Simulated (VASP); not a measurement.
**ScAlC2N2: relaxation of cell and atoms with PBE**

ScAlC2N2:

```
Sc Al C N
1.0
     4.03816    0.00000    0.00000
     0.08934    4.07392    0.00000
     1.90181    1.92809    5.82226
Sc Al C N
1 1 2 2
Direct
  0.00000 0.00000 0.00000
  0.50000 0.50000 0.50000
  0.19614 0.19614 0.19614
  0.80386 0.80386 0.80386
  0.30963 0.30963 0.30963
  0.69037 0.69037 0.69037
```

```
Program                : VASP 6.6.1
Task                   : relaxation of cell and atoms
Functional             : PBE
Potentials or basis    : VASP PAW PBE potentials, release 64 (Sc_sv, Al, C, N)
Cutoff                 : 600 eV
k mesh                 : 4 × 4 × 4
Occupations            : gaussian, width 0.1 eV
Spin                   : no spin polarisation
Dipole correction      : no
Further INCAR settings : ALGO = Normal; EDIFF = 1e-06; IBRION = 2; EDIFFG = -0.04; NSW = 90; ISIF = 3
```

```json
{
  "Relaxed volume": "10.74 Å³/atom",
  "Relaxed cell": "a = 4.006 Å, b = 4.118 Å, c = 5.561 Å, α = 69.92°, β = 71.19°, γ = 49.03°",
  "Space group after relaxing (to 0.1 Å)": "P-1 (No. 2)",
  "Pressure after relaxing": "-0.1 GPa",
  "Largest force after relaxing": "0.022 eV/Å",
  "Band gap on the k mesh": "zero (bands 16 and 17 overlap by 1.69 eV)"
}
```

Forces on the atoms (eV/Å):
```
Sc   0.000  0.000  0.000
Al   0.000  0.000  0.000
C   -0.015  0.009 -0.011
C    0.015 -0.009  0.011
N    0.015 -0.015  0.006
N   -0.015  0.015 -0.006
```

Stress tensor (GPa, compression positive):
```
 0.01 -0.05  0.02
-0.05 -0.16  0.04
 0.02  0.04 -0.12
```

Final structure:
```yaml
crystal:
  lattice:
    - [3.74939, 1.29101, -0.57080]
    - [1.49496, 3.79908, -0.53495]
    - [1.96979, 1.97148, 4.81239]
  atoms:
    - { symbol: Sc, position: [0.00000, 0.00000, 0.00000] }
    - { symbol: Al, position: [0.50000, 0.50000, 0.50000] }
    - { symbol: C, position: [0.26780, 0.11878, 0.26398] }
    - { symbol: C, position: [0.73220, 0.88122, 0.73602] }
    - { symbol: N, position: [0.34641, 0.37009, 0.27751] }
    - { symbol: N, position: [0.65359, 0.62991, 0.72249] }
```

Levels at points of the mesh, in eV from the Fermi level:
| k point | band 12 | band 13 | band 14 | band 15 | band 16 | band 17 | band 18 | band 19 | band 20 |
| --- | --- | --- | --- | --- | --- | --- | --- | --- | --- |
| (0.00, 0.00, 0.00) | -5.67 | -4.21 | -3.96 | -1.22 | -0.30 | -0.16 | 1.65 | 1.66 | 1.72 |
| (0.50, 0.00, 0.00) | -6.07 | -5.44 | -5.26 | -1.55 | 0.56 | 1.12 | 1.69 | 1.92 | 2.58 |
| (0.00, 0.50, 0.00) | -5.46 | -5.23 | -4.37 | -2.58 | -1.85 | 0.39 | 1.80 | 1.99 | 2.90 |
| (0.50, 0.50, 0.00) | -5.46 | -4.55 | -4.47 | -1.65 | -0.26 | 1.06 | 2.08 | 2.30 | 2.42 |
| (0.00, 0.00, 0.50) | -5.32 | -5.06 | -4.94 | -1.64 | -0.85 | 0.88 | 1.31 | 2.09 | 2.18 |
| (0.50, 0.00, 0.50) | -6.32 | -5.16 | -4.83 | -0.62 | -0.53 | 0.83 | 1.08 | 1.78 | 2.33 |
| (0.00, 0.50, 0.50) | -5.13 | -5.06 | -4.79 | -2.11 | -1.19 | -1.14 | 1.03 | 1.79 | 2.89 |
| (0.50, 0.50, 0.50) | -4.67 | -4.56 | -4.40 | -1.68 | 0.42 | 0.83 | 1.28 | 2.38 | 2.48 |

Run time: 30 min on 1 thread of Intel(R) Xeon(R) 6975P-C (Granite Rapids), with other jobs on the host, peak memory 0.36 GiB.

Caveat: the k points lie up to 0.51 Å⁻¹ apart in the final cell, too coarse for converged energies and pressures of a metal; the volume moved by over 15 % at a fixed basis, so the end points are rough.
